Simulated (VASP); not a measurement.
# Al35InN36 (a cell with a defect) in VASP: single point with PBE

Aim: the single point of Al35InN36 (a cell with a defect) with PBE.

Program: VASP 6.6.1. These are calculated values, not measurements. Logs are shortened: lines on timing, memory, paths and dates and some standing lists are left out, and cuts for length are marked.

**1. The cell of the first run**

The cell holds a defect, 72 atoms: a = 9.389 Å, b = 9.389 Å, c = 10.035 Å, α = 90.00°, β = 90.00°, γ = 120.00°.

**2. Single point, PBE, collinear spin**

Input file INCAR:

```
ALGO = Normal
EDIFF = 1E-6
ENCUT = 520
GGA = PE
ISIF = 2
ISMEAR = 0
ISPIN = 2
LASPH = True
LCHARG = True
LELF = True
LORBIT = 11
LREAL = Auto
LVHAR = True
LWAVE = False
MAGMOM = 0 0 0 0 0 0 0 0 0 0 0 0 0 0 0 0 0 0 0 0 0 0 0 0 0 0 0 0 0 0 0 0 0 0 0 0.02 0.02 0.01 0.01 0.03 0.03 0.05 0.02 0.02 0.01 0.02 0.01 0.02 0.02 0.01 0.01 0.05 0.02 0.04 0.12 0.05 0.03 0.04 0.02 0.01 0.01 0.01 0.01 0.02 0.03 0.01 0.02 0.01 0.03 0.02 0.01 0.01
NBANDS = 195
NELECT = 297.0
NELM = 150
NUPDOWN = 1.0
PREC = Accurate
SIGMA = 0.01
```

Input file KPOINTS:

```
Automatic mesh
0
Gamma
  1 1 1
  0.25 0.25 0.25
```

Input file POSCAR:

```
Al35InN36
1.0
    9.3892708692      0.0000000883      0.0000000000
   -4.6946355111      8.1313470516      0.0000000000
    0.0000000000      0.0000000000     10.0348065900
Al N In
35 36 1
Direct
    0.2218108109      0.1108918797      0.2490623190
    0.1072699207      0.2187638894      0.4995421339
    0.2221406992      0.1110110884      0.7491602121
    0.1096787277      0.2198385728      0.9991899544
    0.2180592281      0.4422636008      0.2451114792
    0.1071494510      0.5551609537      0.4992448900
    0.2175095976      0.4421815740      0.7541870986
    0.1097361057      0.5567032232      0.9991876786
    0.2219111393      0.7780715696      0.2490564803
    0.1112563694      0.8891247269      0.4988042637
    0.2221196274      0.7780374891      0.7489153121
    0.1111747639      0.8891222227      0.9993157551
    0.5557798780      0.1113466242      0.2491837322
    0.4448168852      0.2187575103      0.4993984797
    0.5561910802      0.1116785894      0.7491400180
    0.4432874407      0.2200142907      0.9993058743
    0.5568648573      0.4425803847      0.2449076706
    0.5577460460      0.4420865581      0.7543664771
    0.4444879865      0.5558412454      0.9999942313
    0.5574207540      0.7814787330      0.2446637516
    0.4450721077      0.8933583509      0.4992204933
    0.5581264139      0.7827171989      0.7547433420
    0.4435130990      0.8901802137      0.9992782014
    0.8888545318      0.1115249180      0.2493007689
    0.7778465962      0.2225224112      0.4985161560
    0.8886428189      0.1116715280      0.7492065230
    0.7778304141      0.2222911712      0.9993592581
    0.8884528545      0.4442687950      0.2489932555
    0.7815805972      0.5558781345      0.4993641393
    0.8884925869      0.4439647865      0.7492690208
    0.7796351654      0.5565236092      0.9992646674
    0.8892715807      0.7781943186      0.2491756267
    0.7819721937      0.8933954918      0.4993704645
    0.8891858507      0.7781672912      0.7490903639
    0.7798931790      0.8905407279      0.9994154030
    0.2224547984      0.1119343315      0.4402969324
    0.1103237742      0.2202436139      0.1885298179
    0.2218823516      0.1109525063      0.9392957974
    0.1115361515      0.2226533360      0.6904923833
    0.1995861553      0.4330913076      0.4336086754
    0.1105723322      0.5566496197      0.1889152602
    0.2205882376      0.4440770215      0.9442422038
    0.1114883462      0.5553968661      0.6903854861
    0.2225097804      0.7779628595      0.4404745577
    0.1114067101      0.8889037407      0.1900596368
    0.2219536855      0.7783756807      0.9394487403
    0.1114854712      0.8889300531      0.6894105501
    0.5558781458      0.1119388632      0.4395326773
    0.4434814028      0.2203419325      0.1888611628
    0.5557801747      0.1117243302      0.9394112215
    0.4449637274      0.2226660965      0.6903797047
    0.5666075381      0.4340784097      0.4338926371
    0.4444260054      0.5554151854      0.1921609806
    0.5560870813      0.4440007400      0.9443509876
    0.4450509265      0.5558917235      0.7127383215
    0.5675129491      0.8012872848      0.4337044139
    0.4436759458      0.8897344612      0.1890113060
    0.5562875365      0.7798608712      0.9445663848
    0.4451912187      0.8888637845      0.6903978739
    0.8887621115      0.1120410701      0.4393990487
    0.7779061479      0.2222080885      0.1899109063
    0.8885070370      0.1116699740      0.9392128448
    0.7780639948      0.2224111704      0.6893322633
    0.8886858071      0.4447525063      0.4393619177
    0.7796510560      0.5566344009      0.1892170655
    0.8885677621      0.4445117459      0.9395267200
    0.7777212218      0.5554304065      0.6905400378
    0.8886433824      0.7781230061      0.4403229038
    0.7799907174      0.8898140437      0.1890608823
    0.8891374348      0.7783925373      0.9397300995
    0.7779040030      0.8889638671      0.6904645853
    0.4440682249      0.5562592038      0.4985671404
```

Potentials or basis: VASP PAW PBE potentials, release 64 (Al, N, In_d).

Started as:

```
cat potpaw_PBE.64/Al/POTCAR potpaw_PBE.64/N/POTCAR potpaw_PBE.64/In_d/POTCAR > POTCAR
mpirun -np 1 vasp_std > vasp.out
```

OUTCAR:

```text
EDIFF = 1E-6
   ENCUT = 520
   GGA = PE
   ISIF = 2
   ISMEAR = 0
   ISPIN = 2
   LASPH = True
   LORBIT = 11
   LREAL = Auto
   NELECT = 297.0
   NELM = 150
   NUPDOWN = 1.0
   PREC = Accurate

 ion  position               nearest neighbor table
   1  0.222  0.111  0.249-  37 1.90  45 1.90  49 1.90  36 1.92   4 3.09  16 3.09  10 3.09  12 3.09
                             2 3.10  14 3.10  32 3.12   9 3.13  24 3.13   5 3.13  17 3.13  13 3.13
   2  0.107  0.219  0.500-  40 1.87  60 1.88  36 1.90  39 1.92  33 3.05  26 3.07  24 3.08   3 3.09
                             1 3.10  25 3.11  10 3.11   5 3.13   7 3.14   6 3.16  72 3.17  14 3.17
   3  0.222  0.111  0.749-  39 1.90  47 1.90  51 1.91  38 1.91   4 3.09  16 3.09   2 3.09  12 3.09
                            14 3.09  10 3.09  34 3.13  11 3.13  18 3.13   7 3.13  15 3.13  26 3.13
   4  0.110  0.220  0.999-  38 1.90  62 1.90  37 1.90  42 1.90   7 3.05   5 3.06   1 3.09  26 3.09
                            24 3.09   3 3.09  35 3.09  12 3.11  27 3.13  16 3.13  19 3.15   8 3.16
   5  0.218  0.442  0.245-  41 1.89  37 1.89  40 1.90  53 1.92   4 3.06   8 3.06  19 3.07  24 3.10
                            28 3.10   1 3.13   6 3.13   2 3.13   9 3.14  72 3.14  17 3.18  20 3.19
   6  0.107  0.555  0.499-  40 1.87  64 1.88  44 1.91  43 1.92  29 3.06  30 3.08  28 3.08  11 3.09
                             9 3.10  25 3.11  10 3.12   5 3.13   7 3.14  72 3.16   2 3.16  21 3.17
   7  0.218  0.442  0.754-  43 1.89  39 1.90  55 1.90  42 1.91   8 3.05   4 3.05  19 3.08  26 3.10
                            30 3.10   3 3.13  11 3.13   2 3.14   6 3.14  72 3.16  18 3.20  22 3.20
   8  0.110  0.557  0.999-  66 1.90  42 1.90  46 1.90  41 1.90   7 3.05   5 3.06  28 3.09  30 3.09
                             9 3.09  11 3.09  31 3.10  12 3.11  27 3.13  23 3.13  19 3.15   4 3.16
   9  0.222  0.778  0.249-  45 1.89  41 1.90  57 1.90  44 1.92   8 3.09  23 3.09  10 3.09  12 3.09
[... 87 lines left out ...]
  70  0.889  0.778  0.940-  35 1.90  31 1.90  12 1.90  34 1.91
  71  0.778  0.889  0.690-  34 1.90  22 1.90  26 1.90  33 1.92
  72  0.444  0.556  0.499-  40 2.09  52 2.09  56 2.10  55 2.15  20 3.14   5 3.14  17 3.14   7 3.16
                             6 3.16  21 3.16  22 3.16   2 3.17  18 3.17  33 3.17  29 3.17  14 3.17

  LATTYP: Found a hexagonal cell.
 ALAT       =     9.3892708692
 C/A-ratio  =     1.0687524867

  Lattice vectors:

 A1 = (   9.3892708692,   0.0000000883,   0.0000000000)
 A2 = (  -4.6946355111,   8.1313470516,   0.0000000000)
 A3 = (   0.0000000000,   0.0000000000,  10.0348065900)

Analysis of symmetry for initial positions (statically):
=====================================================================
 Subroutine PRICEL returns:
 Original cell was already a primitive cell.

 Routine SETGRP: Setting up the symmetry group for a
 hexagonal supercell.

 Subroutine GETGRP returns: Found  1 space group operations
 (whereof  1 operations were pure point group operations)
 out of a pool of 24 trial point group operations.

The static configuration has the point symmetry C_1 .

Analysis of symmetry for dynamics (positions and initial velocities):
=====================================================================
 Subroutine PRICEL returns:
 Original cell was already a primitive cell.

 Routine SETGRP: Setting up the symmetry group for a
 hexagonal supercell.

 Subroutine GETGRP returns: Found  1 space group operations
 (whereof  1 operations were pure point group operations)
 out of a pool of 24 trial point group operations.

The dynamic configuration has the point symmetry C_1 .

Analysis of structural, dynamic, and magnetic symmetry:
=====================================================================
 Subroutine PRICEL returns:
 Original cell was already a primitive cell.

 Routine SETGRP: Setting up the symmetry group for a
 hexagonal supercell.

 Subroutine GETGRP returns: Found  1 space group operations
 (whereof  1 operations were pure point group operations)
[... 231 lines left out ...]
   POTIM  = 0.5000    time-step for ionic-motion
   TEBEG  =    0.0;   TEEND  =   0.0 temperature during run
   PSTRESS=    0.0 pullay stress
   NELECT =     297.0000    total number of electrons
   NUPDOWN=       1.0000    fix difference up-down
   EMIN   =  10.00;   EMAX   =-10.00  energy-range for DOS
   EFERMI =   0.00;   METHOD = LEGACY
   ISMEAR =     0;   SIGMA  =   0.01  broadening in eV -4-tet -1-fermi 0-gaus
   EFERMI_NEDOS =   21; number of points for ismear=-14 and -15
   IALGO  =     38    algorithm
   IMIX   =      4    mixing-type and parameters
     AMIX     =   0.40;   BMIX     =  1.00
     AMIX_MAG =   1.60;   BMIX_MAG =  1.00
  volume/ion in A,a.u.               =      10.64        71.81
  Fermi-wavevector in a.u.,A,eV,Ry     =   1.193693  2.255752 19.386971  1.424902
  Thomas-Fermi vector in A             =   2.329701
   LORBIT       =     11    0 simple, 1 ext, 2 COOP (PROOUT), +10 PAW based schemes
   GGA     = PE    functional components
   LHFCALC =     F    Hartree Fock is set to
   AEXX    =    0.0000 exact exchange contribution
   IVDW    =     0    specifies the selected vdW correction
   LEPSILON=     F    determine dielectric tensor
   LRPA    =     F    only Hartree local field effects (RPA)
 spin polarized calculation
 Gauss-broadening in eV      SIGMA  =   0.01
  energy-cutoff  :      520.00
  volume of cell :      766.13
 maximum number of plane-waves:     20622
 NGX is ok and might be reduce to    70

 number of electron     296.9999985 magnetization       0.9999840

 Free energy of the ion-electron system (eV)
  ---------------------------------------------------
  ext. energy  EPLUGINS =         0.00000000
  ---------------------------------------------------
  free energy    TOTEN  =      -538.16795027 eV

  energy without entropy =     -538.16795027  energy(sigma->0) =     -538.16795027

 E-fermi :   5.8714     XC(G=0): -10.8719

 val. band max:        5.8336297619   @ k =   0.2500   0.2500   0.2500
 cond. band min:       5.9199803443   @ k =  -0.2500  -0.2500   0.2500
 fundamental gap:      0.0863505824
 Fermi energy:         5.9040256428

 spin component 1

 k-point     1 :       0.2500    0.2500    0.2500
  band No.  band energies     occupation
      1      -8.7533      1.00000
      2      -8.4919      1.00000
      3      -8.4310      1.00000
      4      -8.3371      1.00000
      5      -8.1635      1.00000
      6      -8.0788      1.00000
[... 967 lines left out ...]
    159      12.0208      0.00000
    160      12.0500      0.00000
 Fermi energy:         5.8714272460

 spin component 2

 k-point     1 :       0.2500    0.2500    0.2500
  band No.  band energies     occupation
      1      -8.7211      1.00000
      2      -8.4473      1.00000
      3      -8.4032      1.00000
      4      -8.3026      1.00000
      5      -8.1124      1.00000
      6      -8.0493      1.00000
[... 967 lines left out ...]
    159      12.0278      0.00000
    160      12.0592      0.00000
 [bands above 160 left out]

------------------------ aborting loop because EDIFF is reached ----------------------------------------

  FORCE on cell =-STRESS in cart. coord.  units (eV):
  Direction    XX          YY          ZZ          XY          YZ          ZX
  --------------------------------------------------------------------------------------
  -------------------------------------------------------------------------------------
  Total        1.6010582      0.6597759     -0.8478140     -0.9016958      0.2079448      0.2428671
  in kB        3.3482226      1.3797603     -1.7729962     -1.8856767      0.4348658      0.5078973
  external PRESSURE =       0.9849956 kB  Pullay stress =       0.0000000 kB

 VOLUME and BASIS-vectors are now :
 -----------------------------------------------------------------------------
  energy-cutoff  :      520.00
  volume of cell :      766.13
      direct lattice vectors                 reciprocal lattice vectors
     9.389270869  0.000000088  0.000000000     0.106504542  0.061490427  0.000000000
    -4.694635511  8.131347052  0.000000000    -0.000000001  0.122980853  0.000000000
     0.000000000  0.000000000 10.034806590     0.000000000  0.000000000  0.099653141

 POSITION                                       TOTAL-FORCE (eV/Angst)
 -----------------------------------------------------------------------------------
      1.56204      0.90170      2.49929         0.058512     -0.017182      0.008869
     -0.01983      1.77885      5.01281        -0.010558     -0.016407     -0.002727
      1.56458      0.90267      7.51768         0.038021     -0.018947     -0.029398
     -0.00226      1.78758     10.02668        -0.018158      0.066605     -0.030753
     -0.02885      3.59620      2.45965         0.050202      0.029642     -0.064521
     -1.60022      4.51421      5.00983        -0.039233      0.050920      0.006140
[... 64 lines left out ...]
      3.13059      7.22847      6.92868        -0.058823      0.010463      0.001176
      1.55804      4.52314      5.00302         0.035456      0.030594     -0.014032
 -----------------------------------------------------------------------------------
    total drift:                                0.017566     -0.014588      0.022036

  FREE ENERGIE OF THE ION-ELECTRON SYSTEM (eV)
  ---------------------------------------------------
  free  energy   TOTEN  =      -538.1679502742 eV

  energy  without entropy=     -538.1679502742  energy(sigma->0) =     -538.16795027

 total charge

# of ion       s       p       d       tot
------------------------------------------
    1        0.366   0.429   0.000   0.796
    2        0.370   0.440   0.000   0.810
    3        0.367   0.429   0.000   0.795
    4        0.368   0.433   0.000   0.801
    5        0.368   0.431   0.000   0.799
    6        0.370   0.439   0.000   0.809
[... 64 lines left out ...]
   71        1.224   2.615   0.000   3.839
   72        0.777   0.883  10.028  11.688
--------------------------------------------------
tot         57.777 110.171  10.028 177.976

 magnetization (x)

# of ion       s       p       d       tot
------------------------------------------
    1       -0.000   0.000   0.000  -0.000
    2       -0.000   0.000   0.000  -0.000
    3       -0.000   0.000   0.000   0.000
    4       -0.000   0.000   0.000   0.000
    5       -0.000   0.001   0.000   0.001
    6       -0.000   0.000   0.000  -0.000
[... 64 lines left out ...]
   71        0.000   0.012   0.000   0.013
   72       -0.003   0.011   0.010   0.017
--------------------------------------------------
tot         -0.000   0.721   0.010   0.731
```

Run time: 2 h. Hardware: 1 thread of Oxide Virtual Turin-like, shared host; peak memory 1.7 GiB.

Results:

* Free energy: -538.1680 eV
* Largest force: 0.089 eV/Å
* Net moment: 1.00 μB per cell
* Site moments: Al -0.00, +0.00 (each value once); N +0.01, +0.02, +0.03, +0.04, +0.10 (each value once); In +0.02 μB
* Valence electrons inside the program's atomic spheres: Al 0.80, 0.81, 0.79 (each value once); N 3.84, 3.85, 3.83, 3.86, 3.80 (each value once); In 11.69

Forces in eV/Å, atoms in the order of the input:
```
Al   0.059 -0.017  0.009
Al  -0.011 -0.016 -0.003
Al   0.038 -0.019 -0.029
Al  -0.018  0.067 -0.031
Al   0.050  0.030 -0.065
Al  -0.039  0.051  0.006
Al   0.038  0.017  0.022
Al   0.007  0.023  0.008
Al   0.058 -0.011  0.019
Al  -0.005  0.017  0.014
Al   0.053  0.001  0.008
Al  -0.021 -0.003  0.000
Al   0.027  0.002  0.017
Al  -0.051  0.072 -0.008
Al   0.044 -0.025  0.016
Al  -0.012  0.030 -0.011
Al   0.070  0.006  0.026
Al   0.062  0.014 -0.029
Al  -0.042 -0.010 -0.014
Al   0.030 -0.001  0.033
Al  -0.021 -0.005  0.025
Al   0.030  0.014 -0.059
Al  -0.061  0.052  0.003
Al   0.004 -0.017 -0.003
Al  -0.030  0.049 -0.003
Al   0.019 -0.007 -0.009
Al  -0.053  0.038  0.011
Al   0.062  0.001  0.038
Al  -0.022 -0.022  0.005
Al   0.044  0.008  0.002
Al   0.006  0.048  0.024
Al   0.047 -0.021 -0.010
Al  -0.028  0.014  0.012
Al   0.051 -0.016  0.021
Al   0.030  0.001 -0.006
N    0.012 -0.021  0.004
N   -0.029  0.010  0.039
N    0.024 -0.014  0.025
N   -0.035  0.013 -0.009
N   -0.011  0.021  0.032
N   -0.062  0.003 -0.002
N    0.035 -0.039 -0.001
N   -0.032 -0.003 -0.008
N    0.042 -0.037 -0.019
N   -0.062  0.022 -0.010
N    0.034 -0.028 -0.005
N   -0.062  0.023 -0.003
N    0.054 -0.030 -0.034
N   -0.050  0.006  0.011
N    0.042 -0.040 -0.012
N   -0.057  0.010  0.010
N    0.033 -0.059  0.022
N   -0.061  0.024  0.014
N    0.020 -0.032  0.001
N   -0.080 -0.011  0.039
N   -0.022 -0.059 -0.009
N   -0.057  0.004 -0.013
N    0.045 -0.047 -0.007
N   -0.055  0.007  0.005
N    0.056 -0.041  0.010
N   -0.032  0.012 -0.015
N    0.041 -0.029  0.012
N   -0.035  0.004  0.006
N    0.027 -0.055 -0.005
N   -0.062  0.017 -0.050
N    0.020 -0.040 -0.020
N   -0.059  0.017 -0.003
N    0.020 -0.005  0.010
N   -0.050  0.020 -0.018
N    0.016 -0.027 -0.023
N   -0.059  0.010  0.001
In   0.035  0.031 -0.014
```

Caveat: the k points lie up to 0.39 Å⁻¹ apart; the cell carries a net charge on a neutralising background, which shifts energy and pressure; the cell is charged against a uniform background, so pressure and absolute levels hang on convention; spin-orbit coupling is left out, which moves the levels of the heavy elements; the total moment is fixed, so each spin has its own Fermi level and the state may be an excited one.
